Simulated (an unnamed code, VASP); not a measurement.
One calculation of TlO2, two programs

```xyz
6
Lattice="3.2795 0.0000 0.0000 0.0000 3.2795 0.0000 0.0000 0.0000 6.5284" Properties=species:S:1:pos:R:3 pbc="T T T"
Tl    0.0000    1.6397    4.6989
Tl    1.6397    0.0000    1.8295
O     0.0000    0.0000    0.0000
O     1.6397    1.6397    0.0000
O     0.0000    1.6397    2.4125
O     1.6397    0.0000    4.1159
```

Alike in both runs: functional r2SCAN; k mesh 4 × 4 × 4; occupations gaussian, width 0.1 eV; no spin polarisation.

The unnamed code relaxed the structure, and its values are those at the end. VASP's run is a single point on that final structure, the one shown.

```csv
,VASP,unnamed code
version,VASP 6.6.1,unnamed code
potentials or method,"VASP PAW PBE potentials, release 64 (Tl_d, O)","scalar-relativistic, plane waves, PAW"
plane-wave cutoff (eV),520,500
valence electrons in the cell,50,50
```

```csv
,VASP,unnamed code,unnamed code less VASP
gap on the k mesh at the Fermi level (eV),none,none,-
pressure (GPa),0.7,0.0,-0.73
rms of the force components (eV/Å),0.006,0.000,-0.0060
```

VASP's potentials were made for PBE, not for r2SCAN. A gap of «none» marks a metal or a gap that the smearing closes.

The k mesh is coarse, so the values compare programs but aren't converged. Spin-orbit coupling is off throughout.

Time and hardware:

|  | unnamed code | VASP |
| --- | --- | --- |
| wall time | 126 s | not given |
| run on | 1 thread | 1 core |
| processor | Arm Neoverse V2 | virtual AMD Turin |
| launch command | `dft run input.yaml --threads 1 --pin off --max-ram 2560MiB --backend cpu --events-out ev --progress --plain --runs-dir out` | `mpirun -np 1 vasp_std > vasp.out` |

Each run was timed once on a host shared with other jobs, which can slow it. The unnamed code's time covers its whole relaxation, of 15 steps. The unnamed code was a development build. These times show the scale of the cost.
